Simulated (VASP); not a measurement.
Co:

```xyz
2
Lattice="2.4954 0.0000 0.0000 -1.2477 2.1611 0.0000 0.0000 0.0000 4.0318" Properties=species:S:1:pos:R:3 pbc="T T T"
Co    0.0000    1.4407    1.0079
Co    1.2477    0.7204    3.0238
```

Program: VASP 6.6.1. Alike in all runs: task electric field gradients; spin collinear, ferromagnetic start; cell as given; k mesh 17 × 17 × 9; cutoff (eV) 520; smearing fermi-dirac 0.05 eV.

Task: Order these runs on this cell by their pressure, lowest first.
A. level r2SCAN; potentials or basis VASP PAW PBE potentials, release 64 (Co)
B. level LDA; potentials or basis VASP PAW LDA potentials, release 64 (Co)
C. level PBEsol; potentials or basis VASP PAW PBE potentials, release 64 (Co)

Result: B (-19.1 GPa), C (-10.7 GPa), A (-5.3 GPa).

Caveats: the cell stands under tension; the PAW data sets were made with another functional, which shifts forces and pressure a little (at least some runs).

Cost: 3 timed runs behind this (inputs of 2 atoms) took 59 s to 5.7 min of wall time each, on one MPI rank of Intel Xeon 6975P-C (Granite Rapids). Launch command: `mpirun -np 1 vasp_std > vasp.out`. The hosts were shared with other jobs.
